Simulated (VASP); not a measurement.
Here is a VASP 6.6.1 calculation.

File INCAR:

```
SYSTEM = GaN
PREC     = Accurate       ! precision mode
ENCUT    = 520            ! plane-wave cutoff, eV
EDIFF    = 1E-6           ! SCF threshold, eV
ISMEAR   = 0              ! smearing method
SIGMA    = 0.05           ! smearing width, eV
LREAL    = .False.        ! projectors in reciprocal space
LASPH    = .True.         ! aspherical terms in the spheres
NELM     = 100            ! most SCF steps
ALGO     = Normal         ! electronic algorithm
ISIF     = 2              ! what is computed and relaxed
LWAVE    = .False.        ! write WAVECAR
LCHARG   = .False.        ! write CHGCAR
NBANDS   = 46             ! bands
```

Contents of KPOINTS:

```
regular mesh
0
Gamma
  6 6 6
  0 0 0
```

Contents of POSCAR:

```
GaN
1.0
    5.1049014209      0.0078483290      0.2261428592
   -0.0078483290     -4.0697651184     -0.0686800096
   -0.2261428592     -0.0686800096     -4.3992459713
Ga N
4 4
Direct
   -0.0113150955      0.5081611080      0.5008188595
    0.4961488283     -0.0211960280      0.4935965753
    0.5002303159      0.5008702256      0.0073740337
    0.0141499173      0.0007893679     -0.0069916048
    0.7681466393      0.7555144503      0.7512357821
    0.2631500565      0.2321254575      0.7460082876
    0.2237874663      0.7621529372      0.2540801600
    0.7457018719      0.2615824815      0.2538779066
```

Potentials or basis: VASP PAW LDA potentials, release 64 (Ga_d, N).

Command:

```sh
$ cat potpaw_LDA.64/Ga_d/POTCAR potpaw_LDA.64/N/POTCAR > POTCAR
$ mpirun -np 1 vasp_std > vasp.out
```

**Question.** Estimate the band gap on the k mesh.

**Answer.** 0.92 eV.

**Question.** Predict the pressure.

**Answer.** -2.4 GPa.

Stress tensor (GPa, compression positive):
```
-23.95   0.72 -15.37
  0.72   8.26  -6.66
-15.37  -6.66   8.58
```

Caveat: forces of over 1 eV/Å act on the atoms, so gaps and moduli don't describe the material at rest.

Cost: the LDA single point behind this (8 atoms in its input) needed 12 min of wall time on one MPI rank of Intel Xeon 8259CL. The host was shared with other jobs.
